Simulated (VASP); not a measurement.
# CuI (F-43m) in VASP: single point with PBE+U

Aim: the single point of CuI with PBE+U.

All numbers are computed with VASP 6.6.1; they aren't measurements. Logs are shortened: lines on timing, memory, paths and dates and some standing lists are left out, and cuts for length are marked.

### Step 1. The cell of the first run

It takes space group F-43m (No. 216, cubic). The conventional cell has a = 6.063 Å, b = 6.063 Å, c = 6.063 Å, α = 90.00°, β = 90.00°, γ = 90.00°. Cu (site symmetry -43m) has 4 I at 2.63 Å within 3.5 Å. I (site symmetry -43m) has 4 Cu at 2.63 Å within 3.5 Å.

### Step 2. Single point, PBE+U, collinear spin

File INCAR:

```
SYSTEM = CuI
PREC = Accurate
ENCUT = 520
EDIFF = 1E-7
ISMEAR = -1
SIGMA = 0.1
LREAL = .FALSE.
LASPH = .TRUE.
NELM = 150
ALGO = Normal
ISIF = 2
LWAVE = .FALSE.
LCHARG = .TRUE.
ISPIN = 2
MAGMOM = 1 -1 0 0
LORBIT = 11
LMAXMIX = 4
LDAU = .TRUE.
LDAUTYPE = 2
LDAUL = 2 -1
LDAUU = 6.9 0
LDAUJ = 0 0
LDAUPRINT = 1
GGA = PE
LELF = .TRUE.
LVHAR = .TRUE.
NBANDS = 30
```

File KPOINTS:

```
Automatic mesh
0
G
  6 6 6
  0 0 0
```

File POSCAR:

```
CuI
1.0
    6.0630000000      3.0315000000      3.0315000000
    3.0315000000      6.0630000000      3.0315000000
    3.0315000000      3.0315000000      6.0630000000
Cu I
2 2
Direct
    0.3750000000      0.3750000000      0.3750000000
    0.8750000000      0.8750000000      0.8750000000
    0.0000000000      0.0000000000      0.0000000000
    0.5000000000      0.5000000000      0.5000000000
```

Potentials or basis: VASP PAW PBE potentials, release 64 (Cu, I).

Command:

```console
cat potpaw_PBE.64/Cu/POTCAR potpaw_PBE.64/I/POTCAR > POTCAR
mpirun -np 1 vasp_std > vasp.out
```

OUTCAR:

```text
SYSTEM = CuI
   PREC = Accurate
   ENCUT = 520
   EDIFF = 1E-7
   ISMEAR = -1
   LREAL = .FALSE.
   LASPH = .TRUE.
   NELM = 150
   ISIF = 2
   ISPIN = 2
   LORBIT = 11
   GGA = PE

 ion  position               nearest neighbor table
   1  0.375  0.375  0.375-   3 2.63   4 2.63   3 2.63   3 2.63
   2  0.875  0.875  0.875-   4 2.63   3 2.63   4 2.63   4 2.63
   3  0.000  0.000  0.000-   2 2.63   1 2.63   1 2.63   1 2.63
   4  0.500  0.500  0.500-   1 2.63   2 2.63   2 2.63   2 2.63

  LATTYP: Found a trigonal (rhomboedric) cell.
 ALAT       =     7.4256281552
 COS(alpha) =     0.8333333333

  Lattice vectors:

 A1 = (   6.0630000000,   3.0315000000,   3.0315000000)
 A2 = (   3.0315000000,   6.0630000000,   3.0315000000)
 A3 = (   3.0315000000,   3.0315000000,   6.0630000000)

Analysis of symmetry for initial positions (statically):
=====================================================================
 Subroutine PRICEL returns following result:

  LATTYP: Found a face centered cubic cell.
 ALAT       =     6.0630000000
[... 12 lines left out ...]
 Subroutine GETGRP returns: Found  6 space group operations
 (whereof  6 operations were pure point group operations)
 out of a pool of 12 trial point group operations.

The static configuration has the point symmetry C_3v.

Analysis of symmetry for dynamics (positions and initial velocities):
=====================================================================
 Subroutine PRICEL returns following result:

  LATTYP: Found a face centered cubic cell.
 ALAT       =     6.0630000000
[... 12 lines left out ...]
 Subroutine GETGRP returns: Found  6 space group operations
 (whereof  6 operations were pure point group operations)
 out of a pool of 12 trial point group operations.

The dynamic configuration has the point symmetry C_3v.

Analysis of structural, dynamic, and magnetic symmetry:
=====================================================================
 Subroutine PRICEL returns following result:

  LATTYP: Found a face centered cubic cell.
 ALAT       =     6.0630000000
[... 12 lines left out ...]
 Subroutine GETGRP returns: Found  6 space group operations
 (whereof  6 operations were pure point group operations)
 out of a pool of 12 trial point group operations.

The overall configuration has the point symmetry C_3v.
[... 201 lines left out ...]
  o =  0.9590  v =  0.0000  0.0000  0.0000  0.0000  0.0000  0.5774  0.5774  0.0000  0.5774 -0.0000      0.0000  0.0000  0.0000  0.0000  0.0000  0.0000  0.0000  0.0000  0.0000  0.0000
  o =  0.9590  v =  0.5774  0.5774 -0.0000  0.5774 -0.0000  0.0000  0.0000  0.0000  0.0000  0.0000      0.0000  0.0000  0.0000  0.0000  0.0000  0.0000  0.0000  0.0000  0.0000  0.0000
  o =  0.9590  v =  0.0000  0.0000  0.0000  0.0000  0.0000 -0.0000 -0.7071  0.0000  0.7071  0.0003      0.0000  0.0000  0.0000  0.0000  0.0000  0.0000  0.0000  0.0000  0.0000  0.0000
  o =  0.9590  v =  0.0000  0.0000  0.0000  0.0000  0.0000 -0.8165  0.4082  0.0003  0.4082 -0.0000      0.0000  0.0000  0.0000  0.0000  0.0000  0.0000  0.0000  0.0000  0.0000  0.0000
  o =  0.9590  v = -0.0000 -0.7071  0.0000  0.7071  0.0002  0.0000  0.0000  0.0000  0.0000  0.0000      0.0000  0.0000  0.0000  0.0000  0.0000  0.0000  0.0000  0.0000  0.0000  0.0000
  o =  0.9590  v = -0.8165  0.4082  0.0002  0.4082 -0.0000  0.0000  0.0000  0.0000  0.0000  0.0000      0.0000  0.0000  0.0000  0.0000  0.0000  0.0000  0.0000  0.0000  0.0000  0.0000

 number of electron      36.0000008 magnetization       0.0000000

 Free energy of the ion-electron system (eV)
  ---------------------------------------------------
  ext. energy  EPLUGINS =         0.00000000
  ---------------------------------------------------
  free energy    TOTEN  =        -7.59890110 eV

  energy without entropy =       -7.59889964  energy(sigma->0) =       -7.59890037

 E-fermi :   4.7742     XC(G=0):  -8.8570

 val. band max:        3.5775087027   @ k =   0.0000   0.0000   0.0000
 cond. band min:       5.7471148411   @ k =   0.0000   0.0000   0.0000
 fundamental gap:      2.1696061384
 Fermi energy:         4.7741533387

 spin component 1

 k-point     1 :       0.0000    0.0000    0.0000
  band No.  band energies     occupation
      1      -9.5508      1.00000
      2      -9.0310      1.00000
      3      -1.0707      1.00000
      4      -0.2828      1.00000
      5      -0.2828      1.00000
      6      -0.2827      1.00000
[... 1577 lines left out ...]
     29      15.1179      0.00000
     30      15.3200      0.00000

 [... further k-points ...]

------------------------ aborting loop because EDIFF is reached ----------------------------------------

  FORCE on cell =-STRESS in cart. coord.  units (eV):
  Direction    XX          YY          ZZ          XY          YZ          ZX
  --------------------------------------------------------------------------------------
  -------------------------------------------------------------------------------------
  Total        0.8348136      0.8348136      0.8348136     -0.0040724     -0.0040724     -0.0040724
  in kB       12.0023802     12.0023802     12.0023802     -0.0585498     -0.0585498     -0.0585498
  external PRESSURE =      12.0023802 kB  Pullay stress =       0.0000000 kB

 VOLUME and BASIS-vectors are now :
 -----------------------------------------------------------------------------
  energy-cutoff  :      520.00
  volume of cell :      111.44
      direct lattice vectors                 reciprocal lattice vectors
     6.063000000  3.031500000  3.031500000     0.247402276 -0.082467425 -0.082467425
     3.031500000  6.063000000  3.031500000    -0.082467425  0.247402276 -0.082467425
     3.031500000  3.031500000  6.063000000    -0.082467425 -0.082467425  0.247402276

 POSITION                                       TOTAL-FORCE (eV/Angst)
 -----------------------------------------------------------------------------------
      4.54725      4.54725      4.54725         0.000407      0.000407      0.000407
     10.61025     10.61025     10.61025         0.000407      0.000407      0.000407
      0.00000      0.00000      0.00000        -0.000407     -0.000407     -0.000407
      6.06300      6.06300      6.06300        -0.000407     -0.000407     -0.000407
 -----------------------------------------------------------------------------------
    total drift:                               -0.000096     -0.000096     -0.000096

  FREE ENERGIE OF THE ION-ELECTRON SYSTEM (eV)
  ---------------------------------------------------
  free  energy   TOTEN  =        -7.5989011031 eV

  energy  without entropy=       -7.5988996373  energy(sigma->0) =       -7.59890037

 total charge

# of ion       s       p       d       tot
------------------------------------------
    1        0.301   0.242   9.539  10.081
    2        0.301   0.242   9.539  10.081
    3        1.493   2.791   0.038   4.322
    4        1.493   2.791   0.038   4.322
--------------------------------------------------
tot          3.588   6.065  19.154  28.806

 magnetization (x)

# of ion       s       p       d       tot
------------------------------------------
    1       -0.000  -0.000   0.000   0.000
    2        0.000   0.000  -0.000  -0.000
    3        0.000  -0.000  -0.000  -0.000
    4       -0.000   0.000   0.000   0.000
--------------------------------------------------
tot          0.000   0.000   0.000   0.000
```

stdout:

```text
POSCAR found type information on POSCAR CuI
 POSCAR found :  2 types and       4 ions
 scaLAPACK will be used
 LDA part: xc-table for (Slater+PW92), standard interpolation
 POSCAR, INCAR and KPOINTS ok, starting setup
 FFT: planning ... GRIDC
 FFT: planning ... GRID_SOFT
 FFT: planning ... GRID
 WAVECAR not read
 entering main loop
```

Run time: 11 min. Hardware: 1 thread of Intel Xeon Platinum 8488C (Sapphire Rapids), shared host; peak memory 0.65 GiB.

What came out:

```
Free energy                                           : -7.5989 eV
Pressure                                              : 1.2 GPa
Band gap on the k mesh                                : 2.17 eV
Net moment                                            : 0.00 μB per cell
Valence electrons inside the program's atomic spheres : Cu 10.08; I 4.32
```

Levels at points of the mesh, in eV from the valence-band top:
Spin up:
```csv
k point,band 16,band 17,band 18,band 19,band 20,band 21
"(0.00, 0.00, 0.00)",0.00,0.00,0.00,2.17,3.14,5.88
"(0.50, 0.00, 0.00)",-1.71,-1.33,-1.33,4.06,4.06,5.52
"(0.50, 0.50, 0.00)",-1.89,-0.74,-0.74,3.14,3.47,3.74
"(0.50, 0.50, 0.50)",-0.39,-0.39,-0.39,3.29,3.29,6.38
```
Spin down:
| k point | band 15 | band 16 | band 17 | band 18 | band 19 | band 20 | band 21 | band 22 |
| --- | --- | --- | --- | --- | --- | --- | --- | --- |
| (0.00, 0.00, 0.00) | -0.74 | 0.00 | 0.00 | 0.00 | 2.17 | 3.14 | 5.88 | 5.88 |
| (0.50, 0.00, 0.00) | -1.71 | -1.71 | -1.33 | -1.33 | 4.06 | 4.06 | 5.52 | 5.52 |
| (0.50, 0.50, 0.00) | -1.89 | -1.89 | -0.74 | -0.74 | 3.14 | 3.47 | 3.74 | 6.27 |
| (0.50, 0.50, 0.50) | -0.39 | -0.39 | -0.39 | -0.39 | 3.29 | 3.29 | 6.38 | 6.38 |

Eigenvalues of the final occupation matrices:
```csv
site,spin,trace,eigenvalues
site 1 d,1,4.78,0.95 0.95 0.96 0.96 0.96
site 1 d,2,4.78,0.95 0.95 0.96 0.96 0.96
site 2 d,1,4.78,0.95 0.95 0.96 0.96 0.96
site 2 d,2,4.78,0.95 0.95 0.96 0.96 0.96
```

Caveat: spin-orbit coupling is left out, which moves the levels of the heavy elements. A k mesh can miss the band edges.
